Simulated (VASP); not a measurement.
Here is a VASP 6.6.1 calculation.

File INCAR:

```
SYSTEM = Sr2C
ALGO     = Normal         ! electronic algorithm
EDIFF    = 1E-6           ! SCF threshold, eV
ENCUT    = 600            ! plane-wave cutoff, eV
GGA      = PS             ! functional
GGA_COMPAT= .False.      
ISIF     = 2              ! what is computed and relaxed
ISMEAR   = 1              ! smearing method
LASPH    = .True.         ! aspherical terms in the spheres
LCHARG   = .True.         ! write CHGCAR
LELF     = .True.         ! ELF
LREAL    = .False.        ! projectors in reciprocal space
LVHAR    = .True.       
LWAVE    = .False.        ! write WAVECAR
NBANDS   = 19             ! bands
NELM     = 120            ! most SCF steps
PREC     = Accurate       ! precision mode
SIGMA    = 0.001          ! smearing width, eV
```

The input KPOINTS:

```
k-points
0
Gamma
  4 4 4
  0 0 0
```

The input POSCAR:

```
Sr2C
1.0
    0.0000000000      3.3601424449      3.3601424449
    3.3601424449      0.0000000000      3.3601424449
    3.3601424449      3.3601424449      0.0000000000
C Sr
1 2
Direct
    0.0000000000      0.0000000000      0.0000000000
    0.2500000000      0.2500000000      0.2500000000
    0.7500000000      0.7500000000      0.7500000000
```

Potentials or basis: VASP PAW PBE potentials, release 64 (C, Sr_sv).

The run is started by

```bash
$ cat potpaw_PBE.64/C/POTCAR potpaw_PBE.64/Sr_sv/POTCAR > POTCAR
$ mpirun -np 1 vasp_std > vasp.out
```

Problem. What does it give for the band gap on the k mesh?

Solution. Zero (bands 12 and 13 overlap by 0.08 eV).

Problem. What does it give for the pressure?

Solution. -1.6 GPa.

Caveat: the k points lie up to 0.40 Å⁻¹ apart; the structure was generated, so it needn't be the stable form of Sr2C; the PAW data sets were made with another functional, which shifts forces and pressure a little.

The PBEsol single point behind this (3 atoms in its input) needed 21 s of wall time on one MPI rank of Intel Xeon 8481C. The host was shared, so the time is rough.
